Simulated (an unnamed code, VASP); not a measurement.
# ZrS2 in VASP and in the unnamed code

The input POSCAR:

```
ZrS2
1.0
    1.6959345124      1.0290575378      6.1727897270
   -1.6959345124      1.0290575378      6.1727897270
    0.0000000000     -2.0581150757      6.1727897270
Zr S
1 2
Direct
    0.0027619970      0.0027619970     -0.0059015503
    0.4168069329      0.4168069329      0.4235350859
    0.2470977367      0.2470977367      0.2490331311
```

File INCAR.step1:

```
SYSTEM = ZrS2
ALGO = Normal
EDIFF = 1E-4
ENCUT = 520
GGA = PE
ISMEAR = -1
LASPH = .TRUE.
LCHARG = .FALSE.
LREAL = .FALSE.
LWAVE = .TRUE.
NBANDS = 19
NELM = 100
PREC = Accurate
SIGMA = 0.02
```

The input INCAR.step2:

```
SYSTEM = ZrS2
ALGO = Normal
EDIFF = 1E-6
ENCUT = 520
ISIF = 2
ISMEAR = -1
ISTART = 1
LASPH = .TRUE.
LCHARG = .FALSE.
LMIXTAU = .TRUE.
LREAL = .FALSE.
LWAVE = .FALSE.
METAGGA = R2SCAN
NBANDS = 19
NELM = 100
PREC = Accurate
SIGMA = 0.02
```

File KPOINTS:

```
k-points
0
G
  8 8 8
  0 0 0
```

Input for the unnamed code:

```yaml
crystal:
  lattice:
    - [1.6959345124, 1.0290575378, 6.172789727]
    - [-1.6959345124, 1.0290575378, 6.172789727]
    - [0.0, -2.0581150757, 6.172789727]
  atoms:
    - { symbol: Zr, position: [0.002761997, 0.002761997, -0.0059015503] }
    - { symbol: S, position: [0.4168069329, 0.4168069329, 0.4235350859] }
    - { symbol: S, position: [0.2470977367, 0.2470977367, 0.2490331311] }
kpoints:
  mp_grid: { grid: [8, 8, 8] }
  band_path:
    path:
      - [0.0, 0.0, 0.0]
      - [-0.5, -0.5, -0.5]
      - [-0.5, -0.1851945194, -0.8148054806]
      - [-0.1851945194, 0.1851945194, -0.5]
      - [0.0, 0.0, -0.5]
      - [0.0, 0.3425972597, -0.3425972597]
      - [-0.3425972597, 0.0, -0.6574027403]
      - [-0.5, 0.0, -0.5]
      - [0.25, 0.25, -0.375]
      - [0.0, 0.0, -0.35]
    npoints: 1
hamiltonian:
  xc: r2scan
scf:
  occupations: { method: fermi_dirac, width: 0.02 }
  n_extra_bands: 4
output:
  forces: true
  stress: true
  eigenvalues: true
```

Change from the starting cell: uniaxial_x strain -4.8%.

Alike in both runs: task single point; functional r2SCAN; k mesh 8 × 8 × 8; occupations fermi-dirac, width 0.02 eV; no spin polarisation.

```csv
,VASP,unnamed code
version,VASP 6.6.1,unnamed code
potentials or method,"VASP PAW PBE potentials, release 64 (Zr_sv, S)","plane waves, PAW"
plane-wave cutoff (eV),520,500
valence electrons in the cell,24,24
```

|  | VASP | unnamed code | unnamed code less VASP |
| --- | --- | --- | --- |
| pressure (GPa) | 4.7 | 4.8 | +0.07 |
| traceless stress, the component that is largest in VASP (GPa) | 4.53 | 4.52 | -0.007 |
| rms of the force components (eV/Å) | 0.025 | 0.022 | -0.0028 |

VASP's potentials were made for PBE, not for r2SCAN. Atom by atom the forces differ by 0.003 eV/Å (rms over components).
